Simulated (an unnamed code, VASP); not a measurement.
# One calculation of WSe2, two programs

INCAR

```
ALGO = Normal
EDIFF = 1E-6
ENCUT = 520
GGA = PE
ISIF = 2
ISMEAR = 0
IVDW = 12
LASPH = True
LCHARG = True
LELF = True
LREAL = False
LVHAR = True
LWAVE = False
NBANDS = 20
NELM = 60
PREC = Accurate
SIGMA = 0.05
```

The input KPOINTS:

```
k-points
0
Gamma
  9 9 4
```

File POSCAR:

```
WSe2
1.0
    2.7871376696      0.0000000000      0.0000000000
   -1.3935688348      3.2656374465      0.0000000000
    0.0000000000      0.0000000000      7.0056191088
W Se
1 2
Direct
    0.0000000000      0.0000000000      0.0000000000
    0.3333333333      0.6666666667      0.2405528385
    0.3333333333      0.6666666667      0.7594471615
```

Input for the unnamed code:

```yaml
crystal:
  lattice:
    - [2.7871376696, 0.0, 0.0]
    - [-1.3935688348, 3.2656374465, 0.0]
    - [0.0, 0.0, 7.0056191088]
  atoms:
    - { symbol: W, position: [0.0, 0.0, 0.0] }
    - { symbol: Se, position: [0.3333333333, 0.6666666667, 0.2405528385] }
    - { symbol: Se, position: [0.3333333333, 0.6666666667, 0.7594471615] }
basis:
  ecutwfc: 420
kpoints:
  mp_grid: { grid: [9, 9, 4] }
hamiltonian:
  xc: pbe
  pseudopotentials: { kind: paw, paw: { folder: soft_1 } }
  dispersion: d3bj
scf:
  occupations: { method: gaussian, width: 0.05 }
output:
  forces: true
  stress: true
  eigenvalues: true
```

Change from the starting cell: strain +e along x and -e along y -0.1500, strain +e along z and -e/2 along x and y +0.0000.

Alike in both runs: task single point; functional PBE; dispersion D3(BJ); k mesh 9 × 9 × 4; occupations gaussian, width 0.05 eV; no spin polarisation.

```csv
,VASP,unnamed code
version,VASP 6.6.1,unnamed code
potentials or method,"VASP PAW PBE potentials, release 64 (W_sv, Se)","scalar-relativistic, plane waves, PAW"
plane-wave cutoff (eV),520,420
valence electrons in the cell,26,46
```

VASP gave:

- gap on the k mesh at the Fermi level (eV): none
- pressure (GPa): 11.4
- traceless stress, the component that is largest in VASP (GPa): 33.00
- rms of the force components (eV/Å): 0.648

Which values does the unnamed code return?

gap on the k mesh at the Fermi level (eV): none; pressure (GPa): 11.0; traceless stress, the component that is largest in VASP (GPa): 32.94; rms of the force components (eV/Å): 0.626.

Atom by atom the forces differ by 0.029 eV/Å (rms over components). A gap of «none» marks a metal or a gap that the smearing closes. VASP's potentials hold 26 valence electrons a cell and the unnamed code's 46, so a difference there can come from the potentials and not from the codes.

Neither program's run includes spin-orbit coupling.

How long it took:

|  | unnamed code | VASP |
| --- | --- | --- |
| wall time | 25 s | not given |
| run on | 1 thread | 1 core |
| processor | Arm Neoverse N1 | AMD EPYC 7R13 (Zen 3) |
| launch command | `dft run input.yaml --threads 1 --pin off --max-ram 2048MiB --backend cpu --events-out ev --progress --plain --runs-dir out` | `mpirun -np 1 vasp_std > vasp.out` |

Each run was timed once on a host shared with other jobs, which can slow it. A run may also have computed things that aren't shown. The unnamed code was a development build. These times show the scale of the cost.
